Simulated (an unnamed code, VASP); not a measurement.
# Al3Cu in VASP and in the unnamed code

INCAR

```
PREC = Accurate
ENCUT = 520
EDIFF = 1E-6
ISMEAR = 0
SIGMA = 0.15
LREAL = F
LASPH = T
NELM = 100
ALGO = Fast
ISIF = 2
LWAVE = F
LCHARG = T
GGA = PS
LELF = T
LVHAR = T
NBANDS = 18
```

KPOINTS

```
Automatic mesh
0
Gamma
  18 18 8
```

POSCAR

```
Al3Cu
1.0
    2.6157818611      0.0000000000      0.0000000000
    0.0000000000      2.6157818611      0.0000000000
    0.0000000000      0.0000000000      8.5855878886
Al Cu
3 1
Direct
    0.0000000000      0.0000000000      0.5000000000
    0.5000000000      0.5000000000      0.2206884206
    0.5000000000      0.5000000000      0.7793115794
    0.0000000000      0.0000000000      0.0000000000
```

Input for the unnamed code:

```yaml
crystal:
  lattice:
    - [2.6157818611, 0.0, 0.0]
    - [0.0, 2.6157818611, 0.0]
    - [0.0, 0.0, 8.5855878886]
  atoms:
    - { symbol: Al, position: [0.0, 0.0, 0.5] }
    - { symbol: Al, position: [0.5, 0.5, 0.2206884206] }
    - { symbol: Al, position: [0.5, 0.5, 0.7793115794] }
    - { symbol: Cu, position: [0.0, 0.0, 0.0] }
basis:
  ecutwfc: 420
kpoints:
  mp_grid: { grid: [18, 18, 8] }
hamiltonian:
  xc: pbesol
scf:
  occupations: { method: gaussian, width: 0.15 }
output:
  forces: true
  stress: true
  eigenvalues: true
```

Alike in both runs: task single point; functional PBEsol; k mesh 18 × 18 × 8; occupations gaussian, width 0.15 eV; no spin polarisation.

|  | VASP | unnamed code |
| --- | --- | --- |
| version | VASP 6.6.1 | unnamed code |
| potentials or method | VASP PAW PBE potentials, release 64 (Al, Cu) | scalar-relativistic, plane waves, PAW |
| plane-wave cutoff (eV) | 520 | 420 |
| valence electrons in the cell | 20 | 28 |

|  | VASP | unnamed code | unnamed code less VASP |
| --- | --- | --- | --- |
| gap on the k mesh at the Fermi level (eV) | none | none | - |
| pressure (GPa) | 3.4 | 3.3 | -0.08 |
| traceless stress, the component that is largest in VASP (GPa) | -13.13 | -13.13 | 0.000 |
| rms of the force components (eV/Å) | 0.045 | 0.036 | -0.0094 |

VASP's potentials were made for PBE, not for PBEsol. Atom by atom the forces differ by 0.009 eV/Å (rms over components). A gap of «none» marks a metal or a gap that the smearing closes. With one functional, cell and mesh, what is left measures potentials, basis and numerics. VASP's potentials hold 20 valence electrons a cell and the unnamed code's 28, so a difference there can come from the potentials and not from the codes.

Run times:

|  | VASP | unnamed code |
| --- | --- | --- |
| wall time | not given | 37 s |
| run on | 1 core | 1 thread |
| processor | Intel Xeon Platinum 8488C (Sapphire Rapids) | Arm Neoverse N1 |
| launch command | `mpirun -np 1 vasp_std > vasp.out` | `dft run input.yaml --threads 1 --pin off --max-ram 2560MiB --backend cpu --events-out ev --progress --plain --runs-dir out` |

Each time is that of a single run on a shared host, so it is rough. A run may also have computed things that aren't shown. The unnamed code was a development build.
